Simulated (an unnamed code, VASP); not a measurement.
SiMo5: VASP beside the unnamed code

```
Si Mo
1.0
     1.59282   -2.23183    0.00000
     1.59282    2.23183    0.00000
     0.00000    0.00000   12.91650
Si Mo
1 5
Cartesian
  0.0000 0.0000 0.0000
  0.0000 0.0000 8.6896
  1.5928 0.0000 10.9196
  1.5928 0.0000 6.4582
  1.5928 0.0000 1.9969
  0.0000 0.0000 4.2269
```

Alike in both runs: functional PBE; k mesh 6 × 6 × 2; occupations gaussian, width 0.2 eV; no spin polarisation.

The unnamed code relaxed the structure, and its values are those at the end. VASP's run is a single point on that final structure, the one shown.

|  | VASP | unnamed code |
| --- | --- | --- |
| version | VASP 6.6.1 | unnamed code |
| potentials or method | VASP PAW PBE potentials, release 64 (Si, Mo_sv) | scalar-relativistic, plane waves, PAW |
| plane-wave cutoff (eV) | 520 | 420 |
| valence electrons in the cell | 74 | 74 |

VASP gave:

- gap on the k mesh at the Fermi level (eV): none
- pressure (GPa): 0.3
- rms of the force components (eV/Å): 0.008

Task: What did the unnamed code give for the same quantities?

Result: gap on the k mesh at the Fermi level (eV): none; pressure (GPa): -0.1; rms of the force components (eV/Å): 0.006.

A gap of «none» marks a metal or a gap that the smearing closes.

The k mesh is coarse, so the values compare programs but aren't converged.

How long it took:

- unnamed code: 34 s of wall time on 1 thread of an Intel Xeon at 2.7 GHz, started by `dft run input.yaml --threads 1 --pin off --max-ram 2560MiB --backend cpu --events-out ev --progress --plain --runs-dir out`.

Each run was timed once on a shared host, so it is rough. The unnamed code's time covers its whole relaxation, of 6 steps. The unnamed code was a development build. These times show the scale of the cost.
